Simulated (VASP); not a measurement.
Wanted: the native input for a VASP 6.6.1 run.

- Task: single point
- Functional: PBE
- Potentials or basis: VASP PAW PBE potentials, release 64 (K_sv)
- Cutoff: 520 eV
- k mesh: 9 × 9 × 1
- Occupations: gaussian, width 0.1 eV
- Spin: no spin polarisation
- Dipole correction: no
- Further INCAR settings: ALGO = Fast; EDIFF = 1e-07; NBANDS = 50

The structure of K lies in POSCAR:

```
K
1.0
    4.4362681031      0.0000000000      0.0000000000
   -2.2181340516      4.1484571153      0.0000000000
    0.0000000000      0.0000000000     34.9602678020
K
9
Direct
    0.0000000000      0.0000000000      0.0000000000
    0.0106692221      0.0241285070      0.7778927224
    0.3226641112      0.6425381597      0.8887739443
    0.6666666667      0.3333333333      0.3333333333
    0.6773358888      0.3574618403      0.1112260557
   -0.0106692221     -0.0241285070      0.2221072776
    0.3333333333      0.6666666667      0.6666666667
    0.3440025554      0.6907951736      0.4445593890
    0.6559974446      0.3092048264      0.5554406110
```

This cell differs from its parent crystal: uniaxial strain along a: -6.0 %.

The input as run:

INCAR

```
  PREC = Accurate
  ENCUT = 520
  EDIFF = 1E-7
  ISMEAR = 0
  SIGMA = 0.1
  LREAL = False
  LASPH = True
  NELM = 100
  ALGO = Fast
  ISIF = 2
  LWAVE = False
  LCHARG = False
  GGA = PE
  NBANDS = 50
```

KPOINTS

```
regular mesh
0
Gamma
  9 9 1
```

Potentials or basis: VASP PAW PBE potentials, release 64 (K_sv).

Command:

```sh
$ cat potpaw_PBE.64/K_sv/POTCAR > POTCAR
$ mpirun -np 1 vasp_std > vasp.out
```

It gave:

| Property | Result |
| --- | --- |
| Pressure | 0.1 GPa |
| Largest force | 0.007 eV/Å |
| Band gap on the k mesh | zero (an odd number of electrons rules out a gap without spin polarisation) |

Caveat: the cell differs from its parent crystal (uniaxial strain along a: -6.0 %).

It took 41 min on 1 thread of Intel(R) Xeon(R) Platinum 8488C (Sapphire Rapids), with other jobs on the host, peak memory 1.3 GiB.
